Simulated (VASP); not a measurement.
# Au in VASP: single point with PBEsol+D4

Aim: the single point of Au with PBEsol+D4.

Program: VASP 6.6.1. These are calculated values, not measurements. Logs are shortened: lines on timing, memory, paths and dates and some standing lists are left out, and cuts for length are marked.

### 1 The cell of the first run

The cell holds a slab with vacuum, 9 atoms: a = 4.969 Å, b = 4.969 Å, c = 21.585 Å, α = 90.00°, β = 90.00°, γ = 120.00°.

### 2 Single point, PBEsol+D4

Contents of INCAR:

```
SYSTEM = Au
PREC = Accurate ; ENCUT = 400
EDIFF = 1E-6 ; ISMEAR = 1
SIGMA = 0.1 ; LREAL = .FALSE.
LASPH = .TRUE. ; NELM = 120
ALGO = Normal ; ISIF = 2
LWAVE = .FALSE. ; LCHARG = .TRUE.
LDIPOL = .TRUE. ; IDIPOL = 3
DIPOL = 0.5 0.5 0.433 ; GGA = PS
IVDW = 13 ; LELF = .TRUE.
LVHAR = .TRUE. ; LVACPOTAV = .TRUE.
NBANDS = 60 ; GGA_COMPAT = .FALSE.
NELMDL = -8
```

Contents of KPOINTS:

```
regular mesh
0
G
  9 9 1
  0 0 0
```

Contents of POSCAR:

```
Au
1.0
    0.0000000287      4.9692613556      0.0000000000
   -4.3035065863     -2.4846306529      0.0000000000
    0.0000000000      0.0000000000     21.5850862074
Au
9
Direct
    0.3333330000      0.6666666667      0.3242979867
    0.0000003333      0.0000003333      0.3242979867
    0.6666666667      0.3333330000      0.3242979867
    0.3328661750      0.3328661750      0.4332951311
    0.0004671584      0.6666666667      0.4332951311
    0.6666666667      0.0004671584      0.4332951311
    0.3333333333      0.0000000000      0.5423650422
    0.0000000000      0.3333333333      0.5423650422
    0.6666666667      0.6666666667      0.5414709311
```

Potentials or basis: VASP PAW PBE potentials, release 64 (Au).

Started as:

```
$ cat potpaw_PBE.64/Au/POTCAR > POTCAR
$ mpirun -np 1 vasp_std > vasp.out
```

OUTCAR:

```text
SYSTEM = Au
   PREC = Accurate
   ENCUT = 400
   EDIFF = 1E-6
   ISMEAR = 1
   LREAL = .FALSE.
   LASPH = .TRUE.
   NELM = 120
   ISIF = 2
   GGA = PS
   IVDW = 13
   NELMDL = -8

 ion  position               nearest neighbor table
   1  0.333  0.667  0.324-   3 2.87   2 2.87   3 2.87   2 2.87   2 2.87   3 2.87   5 2.88   4 2.88
                             6 2.88
   2  0.000  0.000  0.324-   1 2.87   3 2.87   1 2.87   3 2.87   3 2.87   1 2.87   4 2.88   5 2.88
                             6 2.88
   3  0.667  0.333  0.324-   1 2.87   2 2.87   1 2.87   2 2.87   2 2.87   1 2.87   6 2.88   5 2.88
                             4 2.88
   4  0.333  0.333  0.433-   9 2.86   5 2.87   5 2.87   6 2.87   6 2.87   6 2.87   5 2.87   2 2.88
                             7 2.88   8 2.88   1 2.88   3 2.88
   5  0.000  0.667  0.433-   9 2.86   4 2.87   6 2.87   4 2.87   6 2.87   6 2.87   4 2.87   1 2.88
                             7 2.88   8 2.88   2 2.88   3 2.88
   6  0.667  0.000  0.433-   9 2.86   5 2.87   4 2.87   4 2.87   5 2.87   4 2.87   5 2.87   3 2.88
                             8 2.88   7 2.88   2 2.88   1 2.88
   7  0.333  0.000  0.542-   8 2.87   8 2.87   8 2.87   9 2.87   9 2.87   9 2.87   5 2.88   4 2.88
                             6 2.88
   8  0.000  0.333  0.542-   7 2.87   7 2.87   7 2.87   9 2.87   9 2.87   9 2.87   6 2.88   4 2.88
                             5 2.88
   9  0.667  0.667  0.541-   6 2.86   4 2.86   5 2.86   8 2.87   7 2.87   7 2.87   8 2.87   7 2.87
                             8 2.87

  LATTYP: Found a hexagonal cell.
 ALAT       =     4.9692613556
 C/A-ratio  =     4.3437212621

  Lattice vectors:

 A1 = (   0.0000000287,   4.9692613556,   0.0000000000)
 A2 = (  -4.3035065863,  -2.4846306529,   0.0000000000)
 A3 = (   0.0000000000,   0.0000000000,  21.5850862074)

Analysis of symmetry for initial positions (statically):
=====================================================================
 Subroutine PRICEL returns:
 Original cell was already a primitive cell.

 Routine SETGRP: Setting up the symmetry group for a
 hexagonal supercell.

 Subroutine GETGRP returns: Found  6 space group operations
 (whereof  2 operations were pure point group operations)
 out of a pool of 24 trial point group operations.

The static configuration has the point symmetry C_1h.
 The point group associated with its full space group is C_3v.

Analysis of symmetry for dynamics (positions and initial velocities):
=====================================================================
 Subroutine PRICEL returns:
 Original cell was already a primitive cell.

 Routine SETGRP: Setting up the symmetry group for a
 hexagonal supercell.

 Subroutine GETGRP returns: Found  6 space group operations
 (whereof  2 operations were pure point group operations)
 out of a pool of 24 trial point group operations.

The dynamic configuration has the point symmetry C_1h.
 The point group associated with its full space group is C_3v.

 Subroutine INISYM returns: Found  6 space group operations
 (whereof  2 operations are pure point group operations),
 and found     1 'primitive' translations

----------------------------------------------------------------------------------------

                                     Primitive cell

  volume of cell :     461.6024

  direct lattice vectors                    reciprocal lattice vectors
     0.000000029  4.969261356  0.000000000    -0.116184322  0.201237152  0.000000000
    -4.303506586 -2.484630653  0.000000000    -0.232368647  0.000000001  0.000000000
     0.000000000  0.000000000 21.585086207     0.000000000  0.000000000  0.046328284

  length of vectors
     4.969261356  4.969261356 21.585086207     0.232368647  0.232368647  0.046328284

  position of ions in fractional coordinates (direct lattice)
     0.333333000  0.666666667  0.324297987
     0.000000333  0.000000333  0.324297987
     0.666666667  0.333333000  0.324297987
     0.332866175  0.332866175  0.433295131
     0.000467158  0.666666667  0.433295131
     0.666666667  0.000467158  0.433295131
     0.333333333  0.000000000  0.542365042
     1.000000000  0.333333333  0.542365042
     0.666666667  0.666666667  0.541470931

  ion indices of the primitive-cell ions
   primitive index   ion index
                 1           1
                 2           2
                 3           3
                 4           4
                 5           5
                 6           6
                 7           7
                 8           8
                 9           9

----------------------------------------------------------------------------------------

 KPOINTS: regular mesh

Automatic generation of k-mesh.
 Grid dimensions read from file:
 generate k-points for:    9    9    1

 Generating k-lattice:

  Cartesian coordinates                     Fractional coordinates (reciprocal lattice)
    -0.012909369  0.022359684  0.000000000     0.111111111  0.000000000  0.000000000
    -0.025818739  0.000000000  0.000000000     0.000000000  0.111111111  0.000000000
     0.000000000  0.000000000  0.046328284     0.000000000  0.000000000  1.000000000

  Length of vectors
     0.025818739  0.025818739  0.046328284

  Shift w.r.t. Gamma in fractional coordinates (k-lattice)
     0.000000000  0.000000000  0.000000000

 Subroutine IBZKPT returns following result:
 ===========================================

 Found     12 irreducible k-points:

 Following reciprocal coordinates:
            Coordinates               Weight
  0.000000  0.000000  0.000000      1.000000
  0.111111 -0.000000  0.000000      6.000000
  0.222222 -0.000000  0.000000      6.000000
  0.333333 -0.000000  0.000000      6.000000
  0.444444 -0.000000  0.000000      6.000000
  0.111111  0.111111  0.000000      6.000000
  0.222222  0.111111  0.000000     12.000000
  0.333333  0.111111  0.000000     12.000000
  0.444444  0.111111  0.000000      6.000000
  0.222222  0.222222  0.000000      6.000000
  0.333333  0.222222  0.000000     12.000000
  0.333333  0.333333  0.000000      2.000000
   k-points           NKPTS =     12   k-points in BZ     NKDIM =     12   number of bands    NBANDS=     60
   number of dos      NEDOS =    301   number of ions     NIONS =      9
   total plane-waves  NPLWV = 147456
   dimension x,y,z NGX =    32 NGY =   32 NGZ =  144
   dimension x,y,z NGXF=    64 NGYF=   64 NGZF=  288
   ions per type =               9
   NGX,Y,Z   is equivalent  to a cutoff of  10.71, 10.71, 11.09 a.u.
   NGXF,Y,Z  is equivalent  to a cutoff of  21.41, 21.41, 22.18 a.u.
 SYSTEM =  Au
   PREC   = accura    normal or accurate (medium, high low for compatibility)
   ISTART =      0    job   : 0-new  1-cont  2-samecut
   ICHARG =      2    charge: 1-file 2-atom 10-const
   ISPIN  =      1    spin polarized calculation?
   LNONCOLLINEAR =      F non collinear calculations
   LSORBIT =      F    spin-orbit coupling
   LASPH  =      T    aspherical Exc in radial PAW
   ENCUT  =  400.0 eV  29.40 Ry    5.42 a.u.   8.10  8.10 35.20*2*pi/ulx,y,z
   NELM   =    120;   NELMIN=  2; NELMDL= -8     # of ELM steps
   EDIFF  = 0.1E-05   stopping-criterion for ELM
   LREAL  =      F    real-space projection
   EDIFFG = 0.1E-04   stopping-criterion for IOM
   NSW    =      0    number of steps for IOM
   IBRION =     -1    ionic relax: 0-MD 1-quasi-New 2-CG
   NFREE  =      0    steps in history (QN), initial steepest desc. (CG)
   ISIF   =      2    stress and relaxation
   ISYM   =      2    0-nonsym 1-usesym 2-fastsym
   POTIM  = 0.5000    time-step for ionic-motion
   TEBEG  =    0.0;   TEEND  =   0.0 temperature during run
   PSTRESS=    0.0 pullay stress
   NELECT =      99.0000    total number of electrons
   NUPDOWN=      -1.0000    fix difference up-down
   EMIN   =  10.00;   EMAX   =-10.00  energy-range for DOS
   EFERMI =   0.00;   METHOD = LEGACY
   ISMEAR =     1;   SIGMA  =   0.10  broadening in eV -4-tet -1-fermi 0-gaus
   EFERMI_NEDOS =   21; number of points for ismear=-14 and -15
   IALGO  =     38    algorithm
   IMIX   =      4    mixing-type and parameters
     AMIX     =   0.40;   BMIX     =  1.00
     AMIX_MAG =   1.60;   BMIX_MAG =  1.00
  volume/ion in A,a.u.               =      51.29       346.12
  Fermi-wavevector in a.u.,A,eV,Ry     =   0.979935  1.851808 13.065298  0.960272
  Thomas-Fermi vector in A             =   2.110826
   LORBIT       =      0    0 simple, 1 ext, 2 COOP (PROOUT), +10 PAW based schemes
   GGA     = PS    functional components
   LHFCALC =     F    Hartree Fock is set to
   AEXX    =    0.0000 exact exchange contribution
   IVDW    =    13    specifies the selected vdW correction
   LEPSILON=     F    determine dielectric tensor
   LRPA    =     F    only Hartree local field effects (RPA)
 non-spin polarized calculation
 Methfessel and Paxton  Order N= 1 SIGMA  =   0.10
  energy-cutoff  :      400.00
  volume of cell :      461.60
 maximum number of plane-waves:      8406
   NGX = 17   NGY = 17   NGZ = 71

 dipolmoment           0.000000      0.000000      0.016048 electrons x Angstroem

 number of electron      99.0000000 magnetization

 dipolmoment           0.000000      0.000000     -0.000220 electrons x Angstroem

 Free energy of the ion-electron system (eV)
  ---------------------------------------------------
  ext. energy  EPLUGINS =         0.00000000
  ---------------------------------------------------
  free energy    TOTEN  =       -32.71959566 eV

  energy without entropy =      -32.71569811  energy(sigma->0) =      -32.71829648

 E-fermi :  -0.5161     XC(G=0):  -4.9852

 val. band max:       -0.5757120739   @ k =   0.2222   0.2222   0.0000
 cond. band min:      -0.5114643944   @ k =   0.2222   0.2222   0.0000
 fundamental gap:      0.0642476796
 Fermi energy:        -0.5160802573

 k-point     1 :       0.0000    0.0000    0.0000
  band No.  band energies     occupation
      1      -9.6848      2.00000
      2      -8.0790      2.00000
      3      -7.6413      2.00000
      4      -6.1857      2.00000
      5      -6.1857      2.00000
      6      -6.1010      2.00000
[... 52 lines left out ...]
     59       4.9463      0.00000
     60       5.0440      0.00000

 k-point     2 :       0.1111   -0.0000    0.0000
  band No.  band energies     occupation
      1      -9.5565      2.00000
      2      -7.9497      2.00000
      3      -7.5242      2.00000
      4      -6.3661      2.00000
      5      -6.3113      2.00000
      6      -6.2830      2.00000
[... 52 lines left out ...]
     59       4.9505      0.00000
     60       4.9839      0.00000

 k-point     3 :       0.2222   -0.0000    0.0000
  band No.  band energies     occupation
      1      -9.1852      2.00000
      2      -7.5840      2.00000
      3      -7.1964      2.00000
      4      -6.6428      2.00000
      5      -6.6168      2.00000
      6      -6.4379      2.00000
[... 556 lines left out ...]
     59       5.8719      0.00000
     60       6.4001      0.00000

 k-point    12 :       0.3333    0.3333    0.0000
  band No.  band energies     occupation
      1      -7.4664      2.00000
      2      -7.4655      2.00000
      3      -7.4655      2.00000
      4      -6.8522      2.00000
      5      -6.8522      2.00000
      6      -6.8484      2.00000
[... 52 lines left out ...]
     59       6.3570      0.00000
     60       6.3668      0.00000

------------------------ aborting loop because EDIFF is reached ----------------------------------------

  DFT-D4 for vdW energy calculation

  Edisp (eV):   -2.39580

  FORCE on cell =-STRESS in cart. coord.  units (eV):
  Direction    XX          YY          ZZ          XY          YZ          ZX
  --------------------------------------------------------------------------------------
  -------------------------------------------------------------------------------------
  Total      -8.63646    -8.63646    -0.01578     0.00000    -0.00000    -0.00000
  in kB     -29.97631   -29.97631    -0.05476     0.00000    -0.00000    -0.00000
  external pressure =      -20.00 kB  Pullay stress =        0.00 kB

 VOLUME and BASIS-vectors are now :
 -----------------------------------------------------------------------------
  energy-cutoff  :      400.00
  volume of cell :      461.60
      direct lattice vectors                 reciprocal lattice vectors
     0.000000029  4.969261356  0.000000000    -0.116184322  0.201237152  0.000000000
    -4.303506586 -2.484630653  0.000000000    -0.232368647  0.000000001  0.000000000
     0.000000000  0.000000000 21.585086207     0.000000000  0.000000000  0.046328284

 POSITION                                       TOTAL-FORCE (eV/Angst)
 -----------------------------------------------------------------------------------
     -2.86900     -0.00000      7.00000         0.000000      0.001435      0.003984
     -0.00000      0.00000      7.00000         0.001243     -0.000718      0.003984
     -1.43450      2.48463      7.00000        -0.001243     -0.000718      0.003984
     -1.43249      0.82705      9.35271        -0.001508      0.000871     -0.020989
     -2.86900     -1.65410      9.35271        -0.000000     -0.001741     -0.020989
     -0.00201      3.31168      9.35271         0.001508      0.000871     -0.020989
      0.00000      1.65642     11.70700         0.000000      0.000000     -0.006654
     -1.43450     -0.82821     11.70700         0.000000      0.000000     -0.006654
     -2.86900      1.65642     11.68770         0.000000      0.000000      0.064324
 -----------------------------------------------------------------------------------
    total drift:                               -0.000001      0.000001     -0.000152

  FREE ENERGIE OF THE ION-ELECTRON SYSTEM (eV)
  ---------------------------------------------------
  free  energy   TOTEN  =       -35.1153963864 eV

  energy  without entropy=      -35.1114988385  energy(sigma->0) =      -35.11409720

 vacuum level on the upper side and lower side of the slab         4.787         4.789
```

Wall time 11 min (1 thread of Intel Xeon (Emerald Rapids), shared host); peak memory 0.44 GiB.

Results:

```
Free energy                : -35.1154 eV
Largest force              : 0.064 eV/Å
Band gap on the k mesh     : zero (an odd number of electrons rules out a gap without spin polarisation)
Dispersion energy per atom : -0.266 eV
```

Forces on the atoms (eV/Å):
```
Au   0.000  0.001  0.004
Au   0.001 -0.001  0.004
Au  -0.001 -0.001  0.004
Au  -0.002  0.001 -0.021
Au   0.000 -0.002 -0.021
Au   0.002  0.001 -0.021
Au   0.000  0.000 -0.007
Au   0.000  0.000 -0.007
Au   0.000  0.000  0.064
```

Levels at points of the mesh, in eV from the Fermi level:
| k point | band 47 | band 48 | band 49 | band 50 | band 51 | band 52 |
| --- | --- | --- | --- | --- | --- | --- |
| (0.00, 0.00, 0.00) | -1.88 | -1.62 | 0.31 | 3.16 | 3.16 | 3.34 |

Caveat: the PAW data sets were made with another functional, which shifts forces and pressure a little; spin-orbit coupling is left out, which moves the levels of the heavy elements.

The gap in the log of VASP goes by the Fermi energy; the results here count the filled bands.